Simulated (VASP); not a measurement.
# WSeS in VASP: single point with PBEsol+D4

Aim: the single point of WSeS with PBEsol+D4.

Everything below comes from runs of VASP 6.6.1. Logs are shortened: lines on timing, memory, paths and dates and some standing lists are left out, and cuts for length are marked.

### 1 The cell of the first run

The cell holds a slab with vacuum, 12 atoms: a = 6.293 Å, b = 6.293 Å, c = 24.280 Å, α = 90.00°, β = 90.00°, γ = 120.00°.

### 2 Single point, PBEsol+D4

INCAR

```
ALGO = Normal
DIPOL = 0.5 0.5 0.373
EDIFF = 1E-6
ENCUT = 400
GGA = PS
GGA_COMPAT = False
IDIPOL = 3
ISIF = 2
ISMEAR = 0
IVDW = 13
LASPH = True
LCHARG = False
LDIPOL = True
LREAL = False
LWAVE = False
NBANDS = 64
NELM = 120
NELMDL = -8
PREC = Accurate
SIGMA = 0.04
```

KPOINTS

```
k-points
0
Gamma
  6 6 1
```

POSCAR

```
WSeS
1.0
    6.2933397640      0.0000000000      0.0000000000
   -3.1466698820      5.4501921103      0.0000000000
    0.0000000000      0.0000000000     24.2800000000
S W Se
4 4 4
Direct
    0.3333333333      0.1666666667      0.3065252963
    0.3345866394      0.6673488436      0.3065257631
    0.8339097602      0.1679105293      0.3065258318
    0.8339340611      0.6673049914      0.3065024442
    0.1672771425      0.3339841284      0.3705307416
    0.1670476448      0.8331158739      0.3705316466
    0.6666469596      0.3341890294      0.3705316683
    0.6681257167      0.8346084521      0.3705344691
    0.3327237203      0.1659275167      0.4415954027
    0.3353218399      0.6674831277      0.4416082850
    0.8337900068      0.1685248804      0.4416079400
    0.8339288126      0.6672962690      0.4418956478
```

Potentials or basis: VASP PAW PBE potentials, release 64 (S, W_sv, Se).

Run with:

```console
cat potpaw_PBE.64/S/POTCAR potpaw_PBE.64/W_sv/POTCAR potpaw_PBE.64/Se/POTCAR > POTCAR
mpirun -np 1 vasp_std > vasp.out
```

OUTCAR:

```text
EDIFF = 1E-6
   ENCUT = 400
   GGA = PS
   ISIF = 2
   ISMEAR = 0
   IVDW = 13
   LASPH = True
   LREAL = False
   NELM = 120
   NELMDL = -8
   PREC = Accurate

 ion  position               nearest neighbor table
   1  0.333  0.167  0.307-   7 2.39   5 2.39   6 2.39
   2  0.335  0.667  0.307-   6 2.39   5 2.39   8 2.39
   3  0.834  0.168  0.307-   8 2.39   5 2.39   7 2.39
   4  0.834  0.667  0.307-   6 2.39   7 2.39   8 2.39
   5  0.167  0.334  0.371-   2 2.39   3 2.39   1 2.39   9 2.51  11 2.51  10 2.51   6 3.14   8 3.14
                             7 3.14   7 3.15   8 3.15   6 3.15
   6  0.167  0.833  0.371-   4 2.39   2 2.39   1 2.39   9 2.50  10 2.51  12 2.51   5 3.14   7 3.14
                             8 3.14   8 3.15   7 3.15   5 3.15
   7  0.667  0.334  0.371-   4 2.39   1 2.39   3 2.39  11 2.50   9 2.51  12 2.51   5 3.14   6 3.14
                             8 3.14   8 3.15   6 3.15   5 3.15
   8  0.668  0.835  0.371-   4 2.39   3 2.39   2 2.39  10 2.50  11 2.51  12 2.51   5 3.14   6 3.14
                             7 3.14   7 3.15   6 3.15   5 3.15
   9  0.333  0.166  0.442-   6 2.50   5 2.51   7 2.51
  10  0.335  0.667  0.442-   8 2.50   5 2.51   6 2.51
  11  0.834  0.169  0.442-   7 2.50   5 2.51   8 2.51
  12  0.834  0.667  0.442-   8 2.51   7 2.51   6 2.51

  LATTYP: Found a hexagonal cell.
 ALAT       =     6.2933397640
 C/A-ratio  =     3.8580469052

  Lattice vectors:

 A1 = (   6.2933397640,   0.0000000000,   0.0000000000)
 A2 = (  -3.1466698820,   5.4501921103,   0.0000000000)
 A3 = (   0.0000000000,   0.0000000000,  24.2800000000)

Analysis of symmetry for initial positions (statically):
=====================================================================
 Subroutine PRICEL returns:
 Original cell was already a primitive cell.

 Routine SETGRP: Setting up the symmetry group for a
 hexagonal supercell.

 Subroutine GETGRP returns: Found  1 space group operations
 (whereof  1 operations were pure point group operations)
 out of a pool of 24 trial point group operations.

The static configuration has the point symmetry C_1 .

Analysis of symmetry for dynamics (positions and initial velocities):
=====================================================================
 Subroutine PRICEL returns:
 Original cell was already a primitive cell.

 Routine SETGRP: Setting up the symmetry group for a
 hexagonal supercell.

 Subroutine GETGRP returns: Found  1 space group operations
 (whereof  1 operations were pure point group operations)
 out of a pool of 24 trial point group operations.

The dynamic configuration has the point symmetry C_1 .

 Subroutine INISYM returns: Found  1 space group operations
 (whereof  1 operations are pure point group operations),
 and found     1 'primitive' translations

----------------------------------------------------------------------------------------

                                     Primitive cell

  volume of cell :     832.8018

  direct lattice vectors                    reciprocal lattice vectors
     6.293339764  0.000000000  0.000000000     0.158898143  0.091739885  0.000000000
    -3.146669882  5.450192110  0.000000000     0.000000000  0.183479771  0.000000000
     0.000000000  0.000000000 24.280000000     0.000000000  0.000000000  0.041186161

  length of vectors
     6.293339764  6.293339764 24.280000000     0.183479771  0.183479771  0.041186161

  position of ions in fractional coordinates (direct lattice)
     0.333333333  0.166666667  0.306525296
     0.334586639  0.667348844  0.306525763
     0.833909760  0.167910529  0.306525832
     0.833934061  0.667304991  0.306502444
     0.167277142  0.333984128  0.370530742
     0.167047645  0.833115874  0.370531647
     0.666646960  0.334189029  0.370531668
     0.668125717  0.834608452  0.370534469
     0.332723720  0.165927517  0.441595403
     0.335321840  0.667483128  0.441608285
     0.833790007  0.168524880  0.441607940
     0.833928813  0.667296269  0.441895648

  ion indices of the primitive-cell ions
   primitive index   ion index
                 1           1
                 2           2
                 3           3
                 4           4
                 5           5
                 6           6
                 7           7
                 8           8
                 9           9
                10          10
                11          11
                12          12

----------------------------------------------------------------------------------------

 KPOINTS: k-points

Automatic generation of k-mesh.
 Grid dimensions read from file:
 generate k-points for:    6    6    1

 Generating k-lattice:

  Cartesian coordinates                     Fractional coordinates (reciprocal lattice)
     0.026483024  0.015289981  0.000000000     0.166666667  0.000000000  0.000000000
     0.000000000  0.030579962  0.000000000     0.000000000  0.166666667  0.000000000
     0.000000000  0.000000000  0.041186161     0.000000000  0.000000000  1.000000000

  Length of vectors
     0.030579962  0.030579962  0.041186161

  Shift w.r.t. Gamma in fractional coordinates (k-lattice)
     0.000000000  0.000000000  0.000000000

 Subroutine IBZKPT returns following result:
 ===========================================

 Found     20 irreducible k-points:

 Following reciprocal coordinates:
            Coordinates               Weight
  0.000000  0.000000  0.000000      1.000000
  0.166667  0.000000  0.000000      2.000000
  0.000000  0.166667  0.000000      2.000000
 -0.166667  0.166667  0.000000      2.000000
  0.333333  0.000000  0.000000      2.000000
  0.000000  0.333333  0.000000      2.000000
[... 12 lines left out ...]
  0.500000 -0.166667  0.000000      2.000000
  0.333333  0.333333  0.000000      2.000000
   k-points           NKPTS =     20   k-points in BZ     NKDIM =     20   number of bands    NBANDS=     64
   number of dos      NEDOS =    301   number of ions     NIONS =     12
   total plane-waves  NPLWV = 282240
   dimension x,y,z NGX =    42 NGY =   42 NGZ =  160
   dimension x,y,z NGXF=    84 NGYF=   84 NGZF=  320
   ions per type =               4   4   4
   NGX,Y,Z   is equivalent  to a cutoff of  11.09, 11.09, 10.96 a.u.
   NGXF,Y,Z  is equivalent  to a cutoff of  22.19, 22.19, 21.91 a.u.
 SYSTEM =  unknown system
   PREC   = accura    normal or accurate (medium, high low for compatibility)
   ISTART =      0    job   : 0-new  1-cont  2-samecut
   ICHARG =      2    charge: 1-file 2-atom 10-const
   ISPIN  =      1    spin polarized calculation?
   LNONCOLLINEAR =      F non collinear calculations
   LSORBIT =      F    spin-orbit coupling
   LASPH  =      T    aspherical Exc in radial PAW
   ENCUT  =  400.0 eV  29.40 Ry    5.42 a.u.  10.26 10.26 39.59*2*pi/ulx,y,z
   NELM   =    120;   NELMIN=  2; NELMDL= -8     # of ELM steps
   EDIFF  = 0.1E-05   stopping-criterion for ELM
   LREAL  =      F    real-space projection
   EDIFFG = 0.1E-04   stopping-criterion for IOM
   NSW    =      0    number of steps for IOM
   IBRION =     -1    ionic relax: 0-MD 1-quasi-New 2-CG
   NFREE  =      0    steps in history (QN), initial steepest desc. (CG)
   ISIF   =      2    stress and relaxation
   ISYM   =      2    0-nonsym 1-usesym 2-fastsym
   POTIM  = 0.5000    time-step for ionic-motion
   TEBEG  =    0.0;   TEEND  =   0.0 temperature during run
   PSTRESS=    0.0 pullay stress
   NELECT =     104.0000    total number of electrons
   NUPDOWN=      -1.0000    fix difference up-down
   EMIN   =  10.00;   EMAX   =-10.00  energy-range for DOS
   EFERMI =   0.00;   METHOD = LEGACY
   ISMEAR =     0;   SIGMA  =   0.04  broadening in eV -4-tet -1-fermi 0-gaus
   EFERMI_NEDOS =   21; number of points for ismear=-14 and -15
   IALGO  =     38    algorithm
   IMIX   =      4    mixing-type and parameters
     AMIX     =   0.40;   BMIX     =  1.00
     AMIX_MAG =   1.60;   BMIX_MAG =  1.00
  volume/ion in A,a.u.               =      69.40       468.34
  Fermi-wavevector in a.u.,A,eV,Ry     =   0.818287  1.546337  9.110363  0.669593
  Thomas-Fermi vector in A             =   1.928886
   LORBIT       =      0    0 simple, 1 ext, 2 COOP (PROOUT), +10 PAW based schemes
   GGA     = PS    functional components
   LHFCALC =     F    Hartree Fock is set to
   AEXX    =    0.0000 exact exchange contribution
   IVDW    =    13    specifies the selected vdW correction
   LEPSILON=     F    determine dielectric tensor
   LRPA    =     F    only Hartree local field effects (RPA)
 non-spin polarized calculation
 Gauss-broadening in eV      SIGMA  =   0.04
  energy-cutoff  :      400.00
  volume of cell :      832.80
 maximum number of plane-waves:     15156
 NGX is ok and might be reduce to    42
   NGX = 21   NGY = 21   NGZ = 79

 dipolmoment           0.000000      0.000000      0.000044 electrons x Angstroem

 number of electron     104.0000052 magnetization

 dipolmoment           0.000000      0.000000     -0.131603 electrons x Angstroem

 Free energy of the ion-electron system (eV)
  ---------------------------------------------------
  ext. energy  EPLUGINS =         0.00000000
  ---------------------------------------------------
  free energy    TOTEN  =       -96.70215381 eV

  energy without entropy =      -96.70215381  energy(sigma->0) =      -96.70215381

 E-fermi :  -1.8224     XC(G=0):  -3.3515

 val. band max:       -2.2064438431   @ k =   0.3333   0.3333   0.0000
 cond. band min:      -0.4778287414   @ k =   0.3333   0.3333   0.0000
 fundamental gap:      1.7286151016
 Fermi energy:        -1.8224033614

 k-point     1 :       0.0000    0.0000    0.0000
  band No.  band energies     occupation
      1     -76.0226      2.00000
      2     -76.0028      2.00000
      3     -76.0028      2.00000
      4     -76.0022      2.00000
      5     -40.4742      2.00000
      6     -40.4741      2.00000
[... 1329 lines left out ...]
     63       0.8769      0.00000
     64       1.7958      0.00000

------------------------ aborting loop because EDIFF is reached ----------------------------------------

 vacuum level on the upper side and lower side of the slab       (xc-potential included)        -0.351         0.328

  DFT-D4 for vdW energy calculation

  Edisp (eV):   -2.28026

  FORCE on cell =-STRESS in cart. coord.  units (eV):
  Direction    XX          YY          ZZ          XY          YZ          ZX
  --------------------------------------------------------------------------------------
  -------------------------------------------------------------------------------------
  Total       5.58016     5.58016     0.47111     0.00001    -0.00014    -0.00007
  in kB      10.73534    10.73534     0.90635     0.00002    -0.00028    -0.00013
  external pressure =        7.46 kB  Pullay stress =        0.00 kB

 VOLUME and BASIS-vectors are now :
 -----------------------------------------------------------------------------
  energy-cutoff  :      400.00
  volume of cell :      832.80
      direct lattice vectors                 reciprocal lattice vectors
     6.293339764  0.000000000  0.000000000     0.158898143  0.091739885  0.000000000
    -3.146669882  5.450192110  0.000000000     0.000000000  0.183479771  0.000000000
     0.000000000  0.000000000 24.280000000     0.000000000  0.000000000  0.041186161

 POSITION                                       TOTAL-FORCE (eV/Angst)
 -----------------------------------------------------------------------------------
      1.57333      0.90837      7.44243         0.002216      0.002884     -0.018765
      0.00574      3.63718      7.44245        -0.003506      0.000474     -0.018828
      4.71972      0.91514      7.44245         0.001403     -0.003374     -0.018843
      3.14844      3.63694      7.44188        -0.000061      0.000048     -0.020719
      0.00179      1.82028      8.99649        -0.000325     -0.000056     -0.059139
     -1.57025      4.54064      8.99651        -0.010567      0.019026     -0.044256
      3.14385      1.82139      8.99651         0.022145     -0.000306     -0.044267
      1.57850      4.54878      8.99658        -0.011430     -0.018882     -0.044540
      1.57182      0.90434     10.72194         0.015204      0.052086      0.091506
      0.00995      3.63791     10.72225        -0.052567     -0.013414      0.087737
      4.71703      0.91849     10.72224         0.036960     -0.038831      0.087839
      3.14844      3.63689     10.72923         0.000527      0.000344      0.002274
 -----------------------------------------------------------------------------------
    total drift:                               -0.000618     -0.001201     -0.001192

  FREE ENERGIE OF THE ION-ELECTRON SYSTEM (eV)
  ---------------------------------------------------
  free  energy   TOTEN  =       -98.9824164701 eV

  energy  without entropy=      -98.9824164701  energy(sigma->0) =      -98.98241647

 vacuum level on the upper side and lower side of the slab         2.771         3.506
```

Run time: 54 min. Hardware: 1 thread of Intel Xeon 8259CL, shared host; peak memory 0.94 GiB.

Results:

```
Free energy                : -98.9824 eV
Largest force              : 0.106 eV/Å
Band gap on the k mesh     : 1.73 eV
Dispersion energy per atom : -0.190 eV
```

Forces on the atoms (eV/Å):
```
S    0.002  0.003 -0.019
S   -0.004  0.000 -0.019
S    0.001 -0.003 -0.019
S    0.000  0.000 -0.021
W    0.000  0.000 -0.059
W   -0.011  0.019 -0.044
W    0.022  0.000 -0.044
W   -0.011 -0.019 -0.045
Se   0.015  0.052  0.092
Se  -0.053 -0.013  0.088
Se   0.037 -0.039  0.088
Se   0.001  0.000  0.002
```

Caveat: the PAW data sets were made with another functional, which shifts forces and pressure a little; spin-orbit coupling is left out, which moves the levels of the heavy elements.
